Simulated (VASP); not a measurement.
**FeSi: single point with r2SCAN**

FeSi:

```
Fe Si
1.0
     4.54522    0.00000    0.00000
     0.00000    4.54522    0.00000
     0.00000    0.00000    4.54522
Fe Si
4 4
Direct
  0.13177 0.13177 0.13177
  0.36823 0.86823 0.63177
  0.63177 0.36823 0.86823
  0.86823 0.63177 0.36823
  0.83881 0.83881 0.83881
  0.66119 0.16119 0.33881
  0.33881 0.66119 0.16119
  0.16119 0.33881 0.66119
```

```
Program             : VASP 6.6.1
Task                : single point
Functional          : r2SCAN
Potentials or basis : VASP PAW PBE potentials, release 64 (Fe, Si)
Cutoff              : 520 eV
k mesh              : 8 × 8 × 8
Occupations         : gaussian, width 0.02 eV
Spin                : no spin polarisation
```

* Pressure: -18.1 GPa
* Largest force: 0.026 eV/Å
* Band gap on the k mesh: 0.34 eV

Forces on the atoms (eV/Å):
```
Fe   0.015  0.015  0.015
Fe  -0.015 -0.015  0.015
Fe   0.015 -0.015 -0.015
Fe  -0.015  0.015 -0.015
Si   0.002  0.002  0.002
Si  -0.002 -0.002  0.002
Si   0.002 -0.002 -0.002
Si  -0.002  0.002 -0.002
```

Levels at points of the mesh, in eV from the valence-band top:
```tsv
k point	band 22	band 23	band 24	band 25	band 26	band 27
(0.00, 0.00, 0.00)	-0.33	-0.08	-0.08	0.77	0.77	0.77
(0.50, 0.00, 0.00)	-0.41	-0.05	-0.05	0.38	0.38	1.81
(0.50, 0.50, 0.00)	-0.96	-0.38	-0.38	0.76	0.76	1.41
(0.50, 0.50, 0.50)	-0.67	-0.67	-0.67	0.69	0.69	0.69
```

It took 6.6 min on 1 thread of Intel(R) Xeon(R) Platinum 8259CL CPU @ 2.50GHz (Skylake/Cascade Lake), with other jobs on the host, peak memory 0.29 GiB.

Caveat: the cell stands under tension; the PAW data sets were made with another functional, which shifts forces and pressure a little. Spin polarisation is off, so any magnetic state and its effect on volume and gap are missing.
